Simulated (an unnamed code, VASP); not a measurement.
## SO2: VASP beside the unnamed code

```
CELL_PARAMETERS angstrom
14.00000 0.00000 0.00000
0.00000 14.50000 0.00000
0.00000 0.00000 15.00000
ATOMIC_POSITIONS crystal
O 0.41542 0.47678 0.50036
O 0.58231 0.53939 0.50095
S 0.51786 0.46090 0.49900
```

Alike in both runs: functional PBE; dispersion D3(BJ); k mesh 1 × 1 × 1; occupations gaussian, width 0.005 eV; no spin polarisation.

The unnamed code relaxed the structure, and its values are those at the end. VASP's run is a single point on that final structure, the one shown.

|  | VASP | unnamed code |
| --- | --- | --- |
| version | VASP 6.6.1 | unnamed code |
| potentials or method | VASP PAW PBE potentials, release 64 (O, S) | scalar-relativistic, plane waves, PAW |
| plane-wave cutoff (eV) | 520 | 420 |
| valence electrons in the cell | 18 | 18 |

```tsv
	VASP	unnamed code	unnamed code less VASP
gap on the k mesh at the Fermi level (eV)	3.50	3.51	+0.013
rms of the force components (eV/Å)	0.150	0.001	-0.1489
```

One of these differences is far larger than is usual between the two programs; its cause wasn't traced.

How long it took:

|  | VASP | unnamed code |
| --- | --- | --- |
| wall time | not given | 20 s |
| run on | 1 core | 4 threads |
| processor | AMD EPYC 7R43 (Zen 3) | Arm Neoverse V1 |
| launch command | `mpirun -np 1 vasp_gam > vasp.out` | `dft run input.yaml --threads 4 --pin off --max-ram 11264MiB --backend cpu --events-out ev --progress --plain --runs-dir out` |

Each run was timed once on a shared host, so it is rough. The unnamed code's time covers its whole relaxation, of 6 steps. The unnamed code was a development build. These times show the scale of the cost.
